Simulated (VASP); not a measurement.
# MgC64 (a cell with a defect) in VASP: single point with PBEsol

Aim: the single point of MgC64 (a cell with a defect) with PBEsol.

All numbers are computed with VASP 6.6.1; they aren't measurements. Logs are shortened: lines on timing, memory, paths and dates and some standing lists are left out, and cuts for length are marked.

## 1. The cell of the first run

The cell holds a defect, 65 atoms: a = 7.108 Å, b = 7.108 Å, c = 7.108 Å, α = 90.00°, β = 90.00°, γ = 90.00°.

## 2. Single point, PBEsol

INCAR reads:

```
PREC = Accurate
ENCUT = 520
EDIFF = 1E-6
ISMEAR = -1
SIGMA = 0.05
LREAL = Auto
LASPH = T
NELM = 120
ALGO = Normal
ISIF = 2
LWAVE = F
LCHARG = F
GGA = PS
NBANDS = 167
ISYM = 0
GGA_COMPAT = F
```

KPOINTS reads:

```
Automatic mesh
0
Gamma
  1 1 1
  0.25 0.25 0.25
```

POSCAR reads:

```
MgC64
1.0
    7.1076060000      0.0000000000      0.0000000000
    0.0000000000      7.1076060000      0.0000000000
    0.0000000000      0.0000000000      7.1076060000
C Mg
64 1
Direct
    0.0001970000      0.0018740000      0.0021990000
    0.0004370000      0.9990180000      0.5012290000
    0.9935880000      0.5021260000      0.9970070000
    0.9955460000      0.5020880000      0.5021880000
    0.5002360000      0.0008550000      0.0012930000
    0.5027850000      0.9916350000      0.5088590000
    0.4938480000      0.5072590000      0.9952890000
    0.5072970000      0.5071550000      0.5110240000
    0.1269500000      0.1282960000      0.1272630000
    0.1218000000      0.1233540000      0.6302110000
    0.1113430000      0.6390750000      0.1173710000
    0.1236960000      0.6266530000      0.6252080000
    0.6350340000      0.1148280000      0.1248170000
    0.6262530000      0.1239370000      0.6302450000
    0.6221570000      0.6241880000      0.1265360000
    0.6269230000      0.6283420000      0.6295080000
    0.2438940000      0.2558300000      0.9959440000
    0.2419230000      0.2431010000      0.5119700000
    0.2473560000      0.7561600000      0.9966350000
    0.2479890000      0.7537600000      0.5021760000
    0.7483450000      0.2497050000      0.0012580000
    0.7576060000      0.2476220000      0.5082570000
    0.7480990000      0.7500990000      0.0020100000
    0.7508040000      0.7491440000      0.5011980000
    0.3433840000      0.4092040000      0.0911830000
    0.3739570000      0.3764270000      0.6334140000
    0.3748300000      0.8768130000      0.1242570000
    0.3752780000      0.8747360000      0.6307680000
    0.8728510000      0.3756170000      0.1242790000
    0.8753460000      0.3751270000      0.6300780000
    0.8766220000      0.8743240000      0.1266070000
    0.8748770000      0.8753640000      0.6264200000
    0.2520720000      0.9989670000      0.2507030000
    0.2499550000      0.0017110000      0.7532520000
    0.2278790000      0.5226560000      0.2254380000
    0.2472390000      0.5027680000      0.7508890000
    0.7565600000      0.9935820000      0.2494600000
    0.7501290000      0.9997000000      0.7534420000
    0.7499940000      0.4976750000      0.2503720000
    0.7482880000      0.4999710000      0.7530410000
    0.3884580000      0.1035510000      0.3805740000
    0.3745100000      0.1283000000      0.8789410000
    0.3718790000      0.6394880000      0.3752230000
    0.3745220000      0.6317680000      0.8717010000
    0.8778350000      0.1221960000      0.3772570000
    0.8745290000      0.1265450000      0.8774350000
    0.8731430000      0.6259810000      0.3756920000
    0.8713420000      0.6264040000      0.8751750000
    0.9971430000      0.2495070000      0.2502870000
    0.9969470000      0.2510610000      0.7517590000
    0.9953010000      0.7541940000      0.2498300000
    0.9985750000      0.7514340000      0.7508570000
    0.5431970000      0.2029030000      0.2760560000
    0.4998570000      0.2499440000      0.7542390000
    0.5002470000      0.7528440000      0.2501960000
    0.4986680000      0.7529990000      0.7511480000
    0.1098750000      0.3790300000      0.3748270000
    0.1188250000      0.3754190000      0.8722300000
    0.1244760000      0.8766130000      0.3758860000
    0.1242170000      0.8794020000      0.8752150000
    0.6440230000      0.3641410000      0.3814740000
    0.6221320000      0.3762870000      0.8787430000
    0.6283540000      0.8724450000      0.3775450000
    0.6239740000      0.8756080000      0.8772620000
    0.3792010000      0.3679750000      0.3387020000
```

Potentials or basis: VASP PAW PBE potentials, release 64 (C, Mg).

Run with:

```sh
> cat potpaw_PBE.64/C/POTCAR potpaw_PBE.64/Mg/POTCAR > POTCAR
> mpirun -np 1 vasp_std > vasp.out
```

OUTCAR:

```text
PREC = Accurate
   ENCUT = 520
   EDIFF = 1E-6
   ISMEAR = -1
   LREAL = Auto
   LASPH = T
   NELM = 120
   ISIF = 2
   GGA = PS
   ISYM = 0

 ion  position               nearest neighbor table
   1  0.000  0.002  0.002-  60 1.53  46 1.54  31 1.54   9 1.55
   2  0.000  0.999  0.501-  45 1.52  59 1.53  32 1.54  10 1.54
   3  0.994  0.502  0.997-  48 1.51  29 1.54  11 1.54  58 1.55
   4  0.996  0.502  0.502-  57 1.50  47 1.53  30 1.54  12 1.54
   5  0.500  0.001  0.001-  27 1.53  64 1.53  13 1.53  42 1.54
   6  0.503  0.992  0.509-  41 1.46  28 1.50  63 1.54  14 1.55
   7  0.494  0.507  0.995-  25 1.45  44 1.51  62 1.54  15 1.55  65 2.76
   8  0.507  0.507  0.511-  16 1.47  26 1.59  43 1.66  61 1.68  65 1.82
   9  0.127  0.128  0.127-  49 1.54  17 1.54  33 1.55   1 1.55
  10  0.122  0.123  0.630-  18 1.47  34 1.53  50 1.54   2 1.54
  11  0.111  0.639  0.117-  35 1.40  51 1.50  19 1.54   3 1.54
  12  0.124  0.627  0.625-  36 1.53  20 1.54  52 1.54   4 1.54
  13  0.635  0.115  0.125-  53 1.40  37 1.51  21 1.53   5 1.53
  14  0.626  0.124  0.630-  38 1.52  54 1.54  22 1.55   6 1.55
  15  0.622  0.624  0.127-  55 1.54  23 1.54   7 1.55  39 1.55
  16  0.627  0.628  0.630-   8 1.47  24 1.53  40 1.53  56 1.54
  17  0.244  0.256  0.996-  25 1.47  58 1.51  42 1.54   9 1.54  65 2.74
  18  0.242  0.243  0.512-  10 1.47  26 1.59  57 1.66  41 1.71  65 1.80
  19  0.247  0.756  0.997-  60 1.51  11 1.54  27 1.54  44 1.55
  20  0.248  0.754  0.502-  43 1.50  59 1.53  12 1.54  28 1.55
  21  0.748  0.250  0.001-  13 1.53  46 1.53  29 1.53  62 1.54
  22  0.758  0.248  0.508-  61 1.47  30 1.51  45 1.55  14 1.55
[... 24 lines left out ...]
  47  0.873  0.626  0.376-  24 1.52   4 1.53  51 1.54  39 1.55
  48  0.871  0.626  0.875-   3 1.51  40 1.53  23 1.53  52 1.55
  49  0.997  0.250  0.250-  57 1.51  45 1.53   9 1.54  29 1.54
  50  0.997  0.251  0.752-  58 1.50  30 1.51  46 1.53  10 1.54
  51  0.995  0.754  0.250-  31 1.49  11 1.50  47 1.54  59 1.55
  52  0.999  0.751  0.751-  32 1.53  12 1.54  48 1.55  60 1.55
  53  0.543  0.203  0.276-  13 1.40  41 1.50  61 1.55  65 1.71
  54  0.500  0.250  0.754-  42 1.53  62 1.53  26 1.53  14 1.54
  55  0.500  0.753  0.250-  43 1.51  15 1.54  63 1.54  27 1.54
  56  0.499  0.753  0.751-  28 1.50  44 1.50  64 1.53  16 1.54
  57  0.110  0.379  0.375-   4 1.50  49 1.51  18 1.66  35 1.69  65 1.93
  58  0.119  0.375  0.872-  50 1.50  17 1.51   3 1.55  36 1.55
  59  0.124  0.877  0.376-   2 1.53  20 1.53  33 1.54  51 1.55
  60  0.124  0.879  0.875-  19 1.51  34 1.52   1 1.53  52 1.55
  61  0.644  0.364  0.381-  22 1.47  39 1.53  53 1.55   8 1.68  65 1.91
  62  0.622  0.376  0.879-  54 1.53  21 1.54  40 1.54   7 1.54
  63  0.628  0.872  0.378-  24 1.52  55 1.54   6 1.54  37 1.55
  64  0.624  0.876  0.877-   5 1.53  56 1.53  38 1.54  23 1.54
  65  0.379  0.368  0.339-  53 1.71  35 1.74  25 1.80  18 1.80   8 1.82  41 1.90  61 1.91  57 1.93
                            43 1.95  26 2.10  17 2.74   7 2.76  33 2.84  39 2.86

IMPORTANT INFORMATION: All symmetrisations will be switched off!
NOSYMM: (Re-)initialisation of all symmetry stuff for point group C_1.

----------------------------------------------------------------------------------------

                                     Primitive cell

  volume of cell :     359.0625

  direct lattice vectors                    reciprocal lattice vectors
     7.107606000  0.000000000  0.000000000     0.140694349  0.000000000  0.000000000
     0.000000000  7.107606000  0.000000000     0.000000000  0.140694349  0.000000000
     0.000000000  0.000000000  7.107606000     0.000000000  0.000000000  0.140694349

  length of vectors
     7.107606000  7.107606000  7.107606000     0.140694349  0.140694349  0.140694349

  position of ions in fractional coordinates (direct lattice)
     0.000197000  0.001874000  0.002199000
     0.000437000  0.999018000  0.501229000
     0.993588000  0.502126000  0.997007000
     0.995546000  0.502088000  0.502188000
     0.500236000  0.000855000  0.001293000
     0.502785000  0.991635000  0.508859000
[... 57 lines left out ...]
     0.623974000  0.875608000  0.877262000
     0.379201000  0.367975000  0.338702000

  ion indices of the primitive-cell ions
   primitive index   ion index
                 1           1
                 2           2
                 3           3
                 4           4
                 5           5
                 6           6
[... 57 lines left out ...]
                64          64
                65          65

----------------------------------------------------------------------------------------

 KPOINTS: Automatic mesh

Automatic generation of k-mesh.
 Grid dimensions read from file:
 generate k-points for:    1    1    1

 Generating k-lattice:

  Cartesian coordinates                     Fractional coordinates (reciprocal lattice)
     0.140694349  0.000000000  0.000000000     1.000000000  0.000000000  0.000000000
     0.000000000  0.140694349  0.000000000     0.000000000  1.000000000  0.000000000
     0.000000000  0.000000000  0.140694349     0.000000000  0.000000000  1.000000000

  Length of vectors
     0.140694349  0.140694349  0.140694349

  Shift w.r.t. Gamma in fractional coordinates (k-lattice)
     0.250000000  0.250000000  0.250000000

 Subroutine IBZKPT returns following result:
 ===========================================

 Found      4 irreducible k-points:

 Following reciprocal coordinates:
            Coordinates               Weight
  0.250000  0.250000  0.250000      2.000000
 -0.250000  0.250000  0.250000      2.000000
 -0.250000 -0.250000  0.250000      2.000000
  0.250000 -0.250000  0.250000      2.000000
   k-points           NKPTS =      4   k-points in BZ     NKDIM =      4   number of bands    NBANDS=    167
   number of dos      NEDOS =    301   number of ions     NIONS =     65
   total plane-waves  NPLWV = 157464
   dimension x,y,z NGX =    54 NGY =   54 NGZ =   54
   dimension x,y,z NGXF=   108 NGYF=  108 NGZF=  108
   ions per type =              64   1
   NGX,Y,Z   is equivalent  to a cutoff of  12.63, 12.63, 12.63 a.u.
   NGXF,Y,Z  is equivalent  to a cutoff of  25.26, 25.26, 25.26 a.u.
 SYSTEM =  unknown system
   PREC   = accura    normal or accurate (medium, high low for compatibility)
   ISTART =      0    job   : 0-new  1-cont  2-samecut
   ICHARG =      2    charge: 1-file 2-atom 10-const
   ISPIN  =      1    spin polarized calculation?
   LNONCOLLINEAR =      F non collinear calculations
   LSORBIT =      F    spin-orbit coupling
   LASPH  =      T    aspherical Exc in radial PAW
   ENCUT  =  520.0 eV  38.22 Ry    6.18 a.u.  13.22 13.22 13.22*2*pi/ulx,y,z
   NELM   =    120;   NELMIN=  2; NELMDL= -5     # of ELM steps
   EDIFF  = 0.1E-05   stopping-criterion for ELM
   LREAL  =      T    real-space projection
   EDIFFG = 0.1E-04   stopping-criterion for IOM
   NSW    =      0    number of steps for IOM
   IBRION =     -1    ionic relax: 0-MD 1-quasi-New 2-CG
   NFREE  =      0    steps in history (QN), initial steepest desc. (CG)
   ISIF   =      2    stress and relaxation
   ISYM   =      0    0-nonsym 1-usesym 2-fastsym
   POTIM  = 0.5000    time-step for ionic-motion
   TEBEG  =    0.0;   TEEND  =   0.0 temperature during run
   PSTRESS=    0.0 pullay stress
   NELECT =     258.0000    total number of electrons
   NUPDOWN=      -1.0000    fix difference up-down
   EMIN   =  10.00;   EMAX   =-10.00  energy-range for DOS
   EFERMI =   0.00;   METHOD = LEGACY
   ISMEAR =    -1;   SIGMA  =   0.05  broadening in eV -4-tet -1-fermi 0-gaus
   EFERMI_NEDOS =   21; number of points for ismear=-14 and -15
   IALGO  =     38    algorithm
   IMIX   =      4    mixing-type and parameters
     AMIX     =   0.40;   BMIX     =  1.00
     AMIX_MAG =   1.60;   BMIX_MAG =  1.00
  volume/ion in A,a.u.               =       5.52        37.28
  Fermi-wavevector in a.u.,A,eV,Ry     =   1.466306  2.770917 29.253266  2.150054
  Thomas-Fermi vector in A             =   2.582060
   LORBIT       =      0    0 simple, 1 ext, 2 COOP (PROOUT), +10 PAW based schemes
   GGA     = PS    functional components
   LHFCALC =     F    Hartree Fock is set to
   AEXX    =    0.0000 exact exchange contribution
   IVDW    =     0    specifies the selected vdW correction
   LEPSILON=     F    determine dielectric tensor
   LRPA    =     F    only Hartree local field effects (RPA)
 non-spin polarized calculation
  energy-cutoff  :      520.00
  volume of cell :      359.06
 maximum number of plane-waves:      9651
 NGX is ok and might be reduce to    54

 number of electron     257.9999999 magnetization

 Free energy of the ion-electron system (eV)
  ---------------------------------------------------
  ext. energy  EPLUGINS =         0.00000000
  ---------------------------------------------------
  free energy    TOTEN  =      -599.36480759 eV

  energy without entropy =     -599.36479682  energy(sigma->0) =     -599.36480221

 E-fermi :  13.5924     XC(G=0): -13.5762

 val. band max:       13.0432592694   @ k =   0.2500  -0.2500   0.2500
 cond. band min:      14.1735388217   @ k =  -0.2500   0.2500   0.2500
 fundamental gap:      1.1302795522
 Fermi energy:        13.5923794284

 k-point     1 :       0.2500    0.2500    0.2500
  band No.  band energies     occupation
      1     -11.3135      2.00000
      2     -10.2774      2.00000
      3     -10.1850      2.00000
      4     -10.0084      2.00000
      5      -9.1355      2.00000
      6      -9.0466      2.00000
[... 565 lines left out ...]
    140      16.1768      0.00000
    141      16.2970      0.00000
 [bands above 141 left out]

------------------------ aborting loop because EDIFF is reached ----------------------------------------

  FORCE on cell =-STRESS in cart. coord.  units (eV):
  Direction    XX          YY          ZZ          XY          YZ          ZX
  --------------------------------------------------------------------------------------
  -------------------------------------------------------------------------------------
  Total       50.0309795     50.9242084     42.4055364    -21.7205504    -14.4505874     11.9977002
  in kB      223.2438751    227.2295629    189.2182877    -96.9195461    -64.4801512     53.5350920
  external PRESSURE =     213.2305752 kB  Pullay stress =       0.0000000 kB

 VOLUME and BASIS-vectors are now :
 -----------------------------------------------------------------------------
  energy-cutoff  :      520.00
  volume of cell :      359.06
      direct lattice vectors                 reciprocal lattice vectors
     7.107606000  0.000000000  0.000000000     0.140694349  0.000000000  0.000000000
     0.000000000  7.107606000  0.000000000     0.000000000  0.140694349  0.000000000
     0.000000000  0.000000000  7.107606000     0.000000000  0.000000000  0.140694349

 POSITION                                       TOTAL-FORCE (eV/Angst)
 -----------------------------------------------------------------------------------
      0.00140      0.01332      0.01563         0.059090      0.094466      0.072860
      0.00311      7.10063      3.56254         0.074390      0.082466      0.119409
      7.06203      3.56891      7.08633         0.074985      0.090100      0.020506
      7.07595      3.56864      3.56935         0.104244      0.033188      0.060534
      3.55548      0.00608      0.00919         0.078658      0.061792      0.019386
      3.57360      7.04815      3.61677         0.044451      0.012328      0.117602
[... 57 lines left out ...]
      4.43496      6.22348      6.23523        -0.091206     -0.046155     -0.104588
      2.69521      2.61542      2.40736         0.107921      0.086337      0.081718
 -----------------------------------------------------------------------------------
    total drift:                               -0.006994      0.020599     -0.023177

  FREE ENERGIE OF THE ION-ELECTRON SYSTEM (eV)
  ---------------------------------------------------
  free  energy   TOTEN  =      -599.3648075915 eV

  energy  without entropy=     -599.3647968249  energy(sigma->0) =     -599.36480221
```

Run time: 7.5 min. Hardware: 1 thread of Intel Xeon 8481C, shared host; peak memory 0.46 GiB.

Results:

```
Free energy            : -599.3648 eV
Pressure               : 21.3 GPa
Largest force          : 0.667 eV/Å
Band gap on the k mesh : 1.13 eV
```

Forces on the atoms (eV/Å):
```
C    0.059  0.094  0.073
C    0.074  0.082  0.119
C    0.075  0.090  0.021
C    0.104  0.033  0.061
C    0.079  0.062  0.019
C    0.044  0.012  0.118
C    0.152  0.046  0.010
C    0.056  0.105  0.074
C   -0.071 -0.114 -0.092
C   -0.066 -0.053 -0.115
C   -0.135 -0.037 -0.021
C   -0.088 -0.075 -0.067
C   -0.002 -0.110 -0.134
C   -0.034 -0.030 -0.092
C   -0.016 -0.082 -0.039
C   -0.058 -0.060 -0.008
C    0.121  0.308  0.113
C   -0.097 -0.076  0.237
C    0.130  0.085  0.065
C    0.114  0.071  0.161
C    0.084  0.073  0.093
C   -0.010 -0.003  0.012
C    0.120  0.064  0.079
C    0.049  0.104  0.080
C   -0.393 -0.291 -0.453
C   -0.072 -0.117 -0.026
C   -0.124 -0.033 -0.102
C   -0.136 -0.079 -0.168
C   -0.038 -0.126 -0.068
C    0.015 -0.028  0.030
C   -0.174 -0.055 -0.124
C   -0.070 -0.060 -0.099
C    0.081  0.001  0.046
C    0.098  0.074  0.065
C   -0.078  0.200 -0.050
C    0.027  0.045  0.077
C    0.061  0.026 -0.001
C    0.081  0.072  0.085
C    0.039  0.145  0.070
C    0.049  0.074  0.051
C   -0.124 -0.034 -0.002
C   -0.090 -0.121 -0.059
C   -0.070  0.080 -0.064
C   -0.039 -0.033 -0.042
C   -0.061 -0.009 -0.058
C   -0.063 -0.081 -0.061
C   -0.033 -0.066 -0.111
C   -0.074 -0.102 -0.076
C    0.003  0.103  0.078
C   -0.024  0.046  0.004
C    0.142  0.063  0.132
C    0.081  0.068  0.080
C    0.509  0.246  0.256
C    0.074  0.095  0.057
C    0.109  0.032  0.126
C    0.121  0.034  0.130
C   -0.162 -0.036  0.032
C   -0.020  0.000 -0.013
C   -0.128 -0.056 -0.115
C   -0.106 -0.113 -0.064
C    0.037 -0.416 -0.108
C   -0.078 -0.043 -0.087
C   -0.068 -0.134 -0.108
C   -0.091 -0.046 -0.105
Mg   0.108  0.086  0.082
```

Levels at points of the mesh, in eV from the valence-band top:
```
           k point  band 126  band 127  band 128  band 129  band 130  band 131  band 132  band 133
(0.25, 0.25, 0.25)     -4.05     -3.72     -2.30     -0.36      1.16      1.47      1.57      1.91
```

Caveat: the PAW data sets were made with another functional, which shifts forces and pressure a little.
